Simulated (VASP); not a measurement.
Input of a VASP 6.6.1 run:

INCAR

```
PREC = Accurate ; ENCUT = 600
EDIFF = 1E-6 ; ISMEAR = 0
SIGMA = 0.02 ; LREAL = F
LASPH = T ; NELM = 120
ALGO = Normal ; ISIF = 2
LWAVE = F ; LCHARG = T
GGA = PE ; LELF = T
LVHAR = T ; NBANDS = 25
GGA_COMPAT = F
```

KPOINTS

```
Automatic mesh
0
Gamma
  6 6 8
```

File POSCAR:

```
SiO2
1.0
    4.3563597994      0.0000000000      0.0000000000
    0.0000000000      4.3563597994      0.0000000000
    0.0000000000      0.0000000000      2.6338188679
Si O
2 4
Direct
    0.0000000000      0.0000000000      0.0000000000
    0.5000000000      0.5000000000      0.5000000000
    0.6940000000      0.6940000000      0.0000000000
    0.3060000000      0.3060000000      0.0000000000
    0.8060000000      0.1940000000      0.5000000000
    0.1940000000      0.8060000000      0.5000000000
```

Potentials or basis: VASP PAW PBE potentials, release 64 (Si, O).

Launch:

```sh
$ cat potpaw_PBE.64/Si/POTCAR potpaw_PBE.64/O/POTCAR > POTCAR
$ mpirun -np 1 vasp_std > vasp.out
```

Question: What does it give for the pressure?

Answer: -7.8 GPa.

Question: Estimate the band gap on the k mesh.

Answer: 4.54 eV.

Question: Predict the largest force.

Answer: 0.782 eV/Å.

Forces in eV/Å, atoms in the order of the input:
```
Si   0.000  0.000  0.000
Si   0.000  0.000  0.000
O   -0.553 -0.553  0.000
O    0.553  0.553  0.000
O    0.553 -0.553  0.000
O   -0.553  0.553  0.000
```

Caveat: the stress differs along the axes, from -15 to 6 GPa. A k mesh can miss the band edges.

Cost: the PBE single point behind this (6 atoms in its input) took 36 s of wall time on one MPI rank of Intel Xeon 8481C. The host was shared with other jobs.
